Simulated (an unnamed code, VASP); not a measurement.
Two plane-wave programs on Al9H

```
CELL_PARAMETERS angstrom
5.70709 0.00000 0.00000
-1.42677 9.70148 0.00000
0.00000 0.00000 22.79037
ATOMIC_POSITIONS crystal
Al 0.26622 0.06489 0.17551
Al 0.76622 0.06489 0.17551
Al 0.33548 0.34192 0.21920
Al 0.83548 0.34192 0.21920
Al 0.14933 0.59733 0.22794
Al 0.64933 0.59733 0.22794
Al 0.46318 0.85274 0.23668
Al 0.96318 0.85274 0.23668
Al 0.03198 0.12771 0.28083
Al 0.53198 0.12771 0.28083
Al 0.09979 0.40422 0.33011
Al 0.59979 0.40422 0.33011
Al 0.41440 0.65967 0.33698
Al 0.91440 0.65967 0.33698
Al 0.22631 0.91108 0.34493
Al 0.72631 0.91108 0.34493
Al 0.29624 0.18141 0.38571
Al 0.79624 0.18141 0.38571
H 0.60626 0.33035 0.43353
H 0.60626 0.51891 0.43353
```

Alike in both runs: task single point; functional PBE; k mesh 5 × 3 × 1; occupations gaussian, width 0.1 eV; no spin polarisation.

|  | VASP | unnamed code |
| --- | --- | --- |
| version | VASP 6.6.1 | unnamed code |
| potentials or method | VASP PAW PBE potentials, release 64 (Al, H) | scalar-relativistic, plane waves, PAW |
| plane-wave cutoff (eV) | 520 | 420 |
| valence electrons in the cell | 56 | 56 |

|  | VASP | unnamed code | unnamed code less VASP |
| --- | --- | --- | --- |
| gap on the k mesh at the Fermi level (eV) | none | none | - |
| rms of the force components (eV/Å) | 0.217 | 0.217 | +0.0001 |

Atom by atom the forces differ by 0.001 eV/Å (rms over components). A gap of «none» marks a metal or a gap that the smearing closes. The functional is the same, so the differences come from potentials, cutoffs and numerics.

Time and hardware:

- unnamed code: 68 s of wall time on 1 thread of an Arm Neoverse V1, started by `dft run input.yaml --threads 1 --pin off --max-ram 3072MiB --backend cpu --events-out ev --progress --plain --runs-dir out`.

Each time is that of a single run on a host shared with other jobs, which can slow it. A run may also have computed things that aren't shown. The unnamed code was a development build. These times show the scale of the cost.
